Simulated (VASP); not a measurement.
Write the native input for VASP 6.6.1 that does the following.

```
Task                   : single point
Functional             : r2SCAN
Potentials or basis    : VASP PAW PBE potentials, release 64 (B, N)
Cutoff                 : 660 eV
k mesh                 : 9 × 9 × 4, shifted
Occupations            : gaussian, width 0.01 eV
Spin                   : no spin polarisation
Dipole correction      : no
Further INCAR settings : ALGO = Normal; EDIFF = 1e-06; NBANDS = 16
```

The system is BN.

```
CELL_PARAMETERS angstrom
2.50084 0.00000 0.00000
-1.25042 2.16579 0.00000
0.00000 0.00000 6.89315
ATOMIC_POSITIONS crystal
B 0.33333 0.66667 0.25000
B 0.66667 0.33333 0.75000
N 0.66667 0.33333 0.25000
N 0.33333 0.66667 0.75000
```

The input as run:

POSCAR

```
BN
1.0
    2.5008381595      0.0000000000      0.0000000000
   -1.2504190798      2.1657893769      0.0000000000
    0.0000000000      0.0000000000      6.8931474372
B N
2 2
Direct
    0.3333333333      0.6666666667      0.2500000000
    0.6666666667      0.3333333333      0.7500000000
    0.6666666667      0.3333333333      0.2500000000
    0.3333333333      0.6666666667      0.7500000000
```

INCAR.step1

```
SYSTEM = BN
  PREC = Accurate
  ENCUT = 660
  ISMEAR = 0
  SIGMA = 0.01
  LREAL = .FALSE.
  LASPH = .TRUE.
  NELM = 120
  NBANDS = 16
  GGA = PE
  ALGO = Normal
  EDIFF = 1E-5
  LWAVE = .TRUE.
  LCHARG = .FALSE.
  GGA_COMPAT = .FALSE.
```

INCAR.step2

```
SYSTEM = BN
  PREC = Accurate
  ENCUT = 660
  EDIFF = 1E-6
  ISMEAR = 0
  SIGMA = 0.01
  LREAL = .FALSE.
  LASPH = .TRUE.
  NELM = 120
  ALGO = Normal
  ISIF = 2
  LWAVE = .FALSE.
  LCHARG = .TRUE.
  METAGGA = R2SCAN
  LMIXTAU = .TRUE.
  LELF = .TRUE.
  LVHAR = .TRUE.
  NBANDS = 16
  ISTART = 1
  GGA_COMPAT = .FALSE.
```

KPOINTS

```
Automatic mesh
0
Gamma
  9 9 4
  0 0 0.5
```

Potentials or basis: VASP PAW PBE potentials, release 64 (B, N).

Command:

```sh
$ cat potpaw_PBE.64/B/POTCAR potpaw_PBE.64/N/POTCAR > POTCAR
$ cp INCAR.step1 INCAR
$ mpirun -np 1 vasp_std > vasp.out
$ cp INCAR.step2 INCAR
$ mpirun -np 1 vasp_std > vasp.out
```

Results of the run:

```json
{
 "Pressure": "0.4 GPa",
 "Band gap on the k mesh": "5.08 eV (least direct gap 5.40 eV)"
}
```

Caveat: the PAW data sets were made with another functional, which shifts forces and pressure a little; a shifted mesh leaves out Γ, where band edges can lie.

It took 94 s on 1 thread of Intel Xeon 8481C, on a shared host, peak memory 0.18 GiB.
